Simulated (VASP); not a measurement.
Set up this calculation in VASP 6.6.1, as the native input.

| Quantity | Value |
| --- | --- |
| Task | single point |
| Functional | PBEsol |
| Potentials or basis | VASP PAW PBE potentials, release 64 (Si, H, F) |
| Cutoff | 520 eV |
| k mesh | 6 × 6 × 1 |
| Occupations | fermi-dirac, width 0.05 eV |
| Spin | no spin polarisation |
| Dipole correction | yes |
| Further INCAR settings | ALGO = Normal; EDIFF = 1e-06; NBANDS = 16; NELMDL = -8 |

The structure of Si2HF lies in POSCAR:

```
Si2HF
1.0
    3.8933036668      0.0000000000      0.0000000000
   -1.9466518334      3.3716998801      0.0000000000
    0.0000000000      0.0000000000     31.0516000000
Si H F
2 1 1
Direct
    0.3333333333      0.6666666667      0.3335710816
    0.6666666667      0.3333333333      0.3106869026
    0.3333333333      0.6666666667      0.3816887294
    0.6666666667      0.3333333333      0.2590176683
```

One way to write it, as run:

INCAR

```
SYSTEM = Si2HF
PREC     = Accurate       ! precision mode
ENCUT    = 520            ! plane-wave cutoff, eV
EDIFF    = 1E-6           ! SCF threshold, eV
ISMEAR   = -1             ! smearing method
SIGMA    = 0.05           ! smearing width, eV
LREAL    = .False.        ! projectors in reciprocal space
LASPH    = .True.         ! aspherical terms in the spheres
NELM     = 120            ! most SCF steps
ALGO     = Normal         ! electronic algorithm
ISIF     = 2              ! what is computed and relaxed
LWAVE    = .False.        ! write WAVECAR
LCHARG   = .False.        ! write CHGCAR
LDIPOL   = .True.       
IDIPOL   = 3            
DIPOL    = 0.5 0.5 0.321
GGA      = PS             ! functional
NBANDS   = 16             ! bands
GGA_COMPAT= .False.      
NELMDL   = -8
```

KPOINTS

```
regular mesh
0
Gamma
  6 6 1
  0 0 0
```

Potentials or basis: VASP PAW PBE potentials, release 64 (Si, H, F).

Run with:

```console
$ cat potpaw_PBE.64/Si/POTCAR potpaw_PBE.64/H/POTCAR potpaw_PBE.64/F/POTCAR > POTCAR
$ mpirun -np 1 vasp_std > vasp.out
```

It gave:

```json
{
  "Largest force": "0.540 eV/Å",
  "Band gap on the k mesh": "1.57 eV"
}
```

Caveat: the PAW data sets were made with another functional, which shifts forces and pressure a little.

It took 2.3 min on 1 thread of Intel Xeon 8481C (shared host), peak memory 0.51 GiB.
